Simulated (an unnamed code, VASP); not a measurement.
## SiS3 in VASP and in the unnamed code

```xyz
8
Lattice="2.9441 1.6998 4.6319 -2.9441 1.6998 4.6319 0.0000 -3.3995 4.6319" Properties=species:S:1:pos:R:3 pbc="T T T"
Si    0.0000    0.0000    6.9479
Si    0.0000    0.0000    0.0000
S    -1.0489   -1.6998    5.7899
S     1.9965   -0.0585    5.7899
S    -0.9476    1.7583    5.7899
S     1.0489    1.6998    8.1059
S    -1.9965    0.0585    8.1059
S     0.9476   -1.7583    8.1059
```

Alike in both runs: functional PBE; k mesh 3 × 3 × 3; occupations gaussian, width 0.1 eV; no spin polarisation.

The unnamed code relaxed the structure, and its values are those at the end. VASP's run is a single point on that final structure, the one shown.

```csv
,VASP,unnamed code
version,VASP 6.6.1,unnamed code
potentials or method,"VASP PAW PBE potentials, release 64 (Si, S), cutoff 500 eV","scalar-relativistic, plane waves, PAW"
valence electrons in the cell,44,44
```

VASP gave:

```
gap on the k mesh at the Fermi level (eV) : none
pressure (GPa)                            : -0.1
rms of the force components (eV/Å)        : 0.005
```

Estimate the unnamed code's values.

gap on the k mesh at the Fermi level (eV): none; pressure (GPa): 0.1; rms of the force components (eV/Å): 0.010.

A gap of «none» marks a metal or a gap that the smearing closes.

The k mesh is coarse, so the values compare programs but aren't converged.
